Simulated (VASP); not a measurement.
# Os3Au (Pmmm) in VASP: single point with PBE

Aim: the single point of Os3Au with PBE.

All numbers are computed with VASP 6.6.1; they aren't measurements. Logs are shortened: lines on timing, memory, paths and dates and some standing lists are left out, and cuts for length are marked.

## 1. The cell of the first run

The structure is orthorhombic, space group Pmmm (No. 47). The conventional cell has a = 2.681 Å, b = 4.680 Å, c = 5.081 Å, α = 90.00°, β = 90.00°, γ = 90.00°. Within 3.3 Å of Os (site symmetry mm2) lie 6 Os at 2.48 to 2.68 Å and 4 Au at 2.99 Å. Within 3.5 Å of Os (site symmetry mmm) lie 6 Os at 2.65 to 2.68 Å and 4 Au at 2.87 Å. Within 3.5 Å of Au (site symmetry mmm) lie 2 Au at 2.68 Å and 12 Os at 2.87 to 2.99 Å.

The cell was generated, and may not be a known phase.

## 2. Single point, PBE

File INCAR:

```
PREC = Accurate ; ENCUT = 600
EDIFF = 1E-6 ; ISMEAR = 0
SIGMA = 0.2 ; LREAL = F
LASPH = T ; NELM = 120
ALGO = Normal ; ISIF = 2
LWAVE = F ; LCHARG = F
GGA = PE ; NBANDS = 26
GGA_COMPAT = F
```

File KPOINTS:

```
regular mesh
0
Gamma
  7 5 4
```

File POSCAR:

```
Os3Au
1.0
    2.6812996553      0.0000000000      0.0000000000
    0.0000000000      4.6802426008      0.0000000000
    0.0000000000      0.0000000000      5.0814652659
Os Au
3 1
Direct
    0.0000000000      0.0000000000      0.2562898859
    0.0000000000      0.0000000000      0.7437101141
    0.0000000000      0.5000000000      0.5000000000
    0.5000000000      0.5000000000      0.0000000000
```

Potentials or basis: VASP PAW PBE potentials, release 64 (Os, Au).

On the command line:

```sh
$ cat potpaw_PBE.64/Os/POTCAR potpaw_PBE.64/Au/POTCAR > POTCAR
$ mpirun -np 1 vasp_std > vasp.out
```

OUTCAR:

```text
PREC = Accurate
   ENCUT = 600
   EDIFF = 1E-6
   ISMEAR = 0
   LREAL = F
   LASPH = T
   NELM = 120
   ISIF = 2
   GGA = PE

 ion  position               nearest neighbor table
   1  0.000  0.000  0.256-   2 2.48   2 2.60   3 2.65   3 2.65   4 2.99   4 2.99   4 2.99   4 2.99

   2  0.000  0.000  0.744-   1 2.48   1 2.60   3 2.65   3 2.65   4 2.99   4 2.99   4 2.99   4 2.99

   3  0.000  0.500  0.500-   1 2.65   2 2.65   1 2.65   2 2.65   4 2.87   4 2.87   4 2.87   4 2.87

   4  0.500  0.500  0.000-   3 2.87   3 2.87   3 2.87   3 2.87   1 2.99   2 2.99   1 2.99   2 2.99
                             1 2.99   2 2.99   1 2.99   2 2.99

  LATTYP: Found a simple orthorhombic cell.
 ALAT       =     2.6812996553
 B/A-ratio  =     1.7455127000
 C/A-ratio  =     1.8951500836

  Lattice vectors:

 A1 = (   2.6812996553,   0.0000000000,   0.0000000000)
 A2 = (   0.0000000000,   4.6802426008,   0.0000000000)
 A3 = (   0.0000000000,   0.0000000000,   5.0814652659)

Analysis of symmetry for initial positions (statically):
=====================================================================
 Subroutine PRICEL returns:
 Original cell was already a primitive cell.

 Routine SETGRP: Setting up the symmetry group for a
 simple orthorhombic supercell.

 Subroutine GETGRP returns: Found  8 space group operations
 (whereof  8 operations were pure point group operations)
 out of a pool of  8 trial point group operations.

The static configuration has the point symmetry D_2h.

Analysis of symmetry for dynamics (positions and initial velocities):
=====================================================================
 Subroutine PRICEL returns:
 Original cell was already a primitive cell.

 Routine SETGRP: Setting up the symmetry group for a
 simple orthorhombic supercell.

 Subroutine GETGRP returns: Found  8 space group operations
 (whereof  8 operations were pure point group operations)
 out of a pool of  8 trial point group operations.

The dynamic configuration has the point symmetry D_2h.

 Subroutine INISYM returns: Found  8 space group operations
 (whereof  8 operations are pure point group operations),
 and found     1 'primitive' translations

----------------------------------------------------------------------------------------

                                     Primitive cell

  volume of cell :      63.7680
[... 91 lines left out ...]
   ENCUT  =  600.0 eV  44.10 Ry    6.64 a.u.   5.36  9.35 10.15*2*pi/ulx,y,z
   NELM   =    120;   NELMIN=  2; NELMDL= -5     # of ELM steps
   EDIFF  = 0.1E-05   stopping-criterion for ELM
   LREAL  =      F    real-space projection
   EDIFFG = 0.1E-04   stopping-criterion for IOM
   NSW    =      0    number of steps for IOM
   IBRION =     -1    ionic relax: 0-MD 1-quasi-New 2-CG
   NFREE  =      0    steps in history (QN), initial steepest desc. (CG)
   ISIF   =      2    stress and relaxation
   ISYM   =      2    0-nonsym 1-usesym 2-fastsym
   POTIM  = 0.5000    time-step for ionic-motion
   TEBEG  =    0.0;   TEEND  =   0.0 temperature during run
   PSTRESS=    0.0 pullay stress
   NELECT =      35.0000    total number of electrons
   NUPDOWN=      -1.0000    fix difference up-down
   EMIN   =  10.00;   EMAX   =-10.00  energy-range for DOS
   EFERMI =   0.00;   METHOD = LEGACY
   ISMEAR =     0;   SIGMA  =   0.20  broadening in eV -4-tet -1-fermi 0-gaus
   EFERMI_NEDOS =   21; number of points for ismear=-14 and -15
   IALGO  =     38    algorithm
   IMIX   =      4    mixing-type and parameters
     AMIX     =   0.40;   BMIX     =  1.00
     AMIX_MAG =   1.60;   BMIX_MAG =  1.00
  volume/ion in A,a.u.               =      15.94       107.58
  Fermi-wavevector in a.u.,A,eV,Ry     =   1.340386  2.532963 24.444706  1.796635
  Thomas-Fermi vector in A             =   2.468703
   LORBIT       =      0    0 simple, 1 ext, 2 COOP (PROOUT), +10 PAW based schemes
   GGA     = PE    functional components
   LHFCALC =     F    Hartree Fock is set to
   AEXX    =    0.0000 exact exchange contribution
   IVDW    =     0    specifies the selected vdW correction
   LEPSILON=     F    determine dielectric tensor
   LRPA    =     F    only Hartree local field effects (RPA)
 non-spin polarized calculation
 Gauss-broadening in eV      SIGMA  =   0.20
  energy-cutoff  :      600.00
  volume of cell :       63.77
 maximum number of plane-waves:      2144
 NGX is ok and might be reduce to    24

 number of electron      35.0000000 magnetization

 Free energy of the ion-electron system (eV)
  ---------------------------------------------------
  ext. energy  EPLUGINS =         0.00000000
  ---------------------------------------------------
  free energy    TOTEN  =       -33.12161306 eV

  energy without entropy =      -33.02762099  energy(sigma->0) =      -33.07461703

 E-fermi :   8.4507     XC(G=0): -13.2111

 val. band max:        8.4437194571   @ k =   0.2857   0.4000   0.5000
 cond. band min:       8.4546633167   @ k =   0.4286   0.2000   0.0000
 fundamental gap:      0.0109438596
 Fermi energy:         8.4507440779

 k-point     1 :       0.0000    0.0000    0.0000
  band No.  band energies     occupation
      1      -1.6571      2.00000
      2       0.9184      2.00000
      3       1.5291      2.00000
      4       2.8907      2.00000
      5       3.1532      2.00000
      6       3.6351      2.00000
[... 685 lines left out ...]
     25      13.9624      0.00000
     26      15.9572      0.00000

 [... further k-points ...]

------------------------ aborting loop because EDIFF is reached ----------------------------------------

  FORCE on cell =-STRESS in cart. coord.  units (eV):
  Direction    XX          YY          ZZ          XY          YZ          ZX
  --------------------------------------------------------------------------------------
  -------------------------------------------------------------------------------------
  Total       -0.0439851     -0.1343986     -0.0828022      0.0000000      0.0000000      0.0000000
  in kB       -1.1051303     -3.3767796     -2.0804136      0.0000000      0.0000000      0.0000000
  external PRESSURE =      -2.1874412 kB  Pullay stress =       0.0000000 kB

 VOLUME and BASIS-vectors are now :
 -----------------------------------------------------------------------------
  energy-cutoff  :      600.00
  volume of cell :       63.77
      direct lattice vectors                 reciprocal lattice vectors
     2.681299655  0.000000000  0.000000000     0.372953466  0.000000000  0.000000000
     0.000000000  4.680242601  0.000000000     0.000000000  0.213664138  0.000000000
     0.000000000  0.000000000  5.081465266     0.000000000  0.000000000  0.196793631

 POSITION                                       TOTAL-FORCE (eV/Angst)
 -----------------------------------------------------------------------------------
      0.00000      0.00000      1.30233        -0.000000     -0.000000      0.038387
      0.00000      0.00000      3.77914         0.000000      0.000000     -0.038387
      0.00000      2.34012      2.54073         0.000000      0.000000      0.000000
      1.34065      2.34012      0.00000         0.000000      0.000000      0.000000
 -----------------------------------------------------------------------------------
    total drift:                                0.000000     -0.000000     -0.000000

  FREE ENERGIE OF THE ION-ELECTRON SYSTEM (eV)
  ---------------------------------------------------
  free  energy   TOTEN  =       -33.1216130640 eV

  energy  without entropy=      -33.0276209916  energy(sigma->0) =      -33.07461703
```

Wall time 1.9 min (1 thread of Intel Xeon 8481C, shared host); peak memory 0.23 GiB.

What came out:

| Quantity | Value |
| --- | --- |
| Free energy | -33.1216 eV |
| Pressure | -0.2 GPa |
| Largest force | 0.038 eV/Å |
| Band gap on the k mesh | zero (an odd number of electrons rules out a gap without spin polarisation) |

Forces in eV/Å, atoms in the order of the input:
```
Os   0.000  0.000  0.038
Os   0.000  0.000 -0.038
Os   0.000  0.000  0.000
Au   0.000  0.000  0.000
```

Stress tensor (GPa, compression positive):
```
-0.11  0.00  0.00
 0.00 -0.34  0.00
 0.00  0.00 -0.21
```

Caveat: spin-orbit coupling is left out, which moves the levels of the heavy elements.
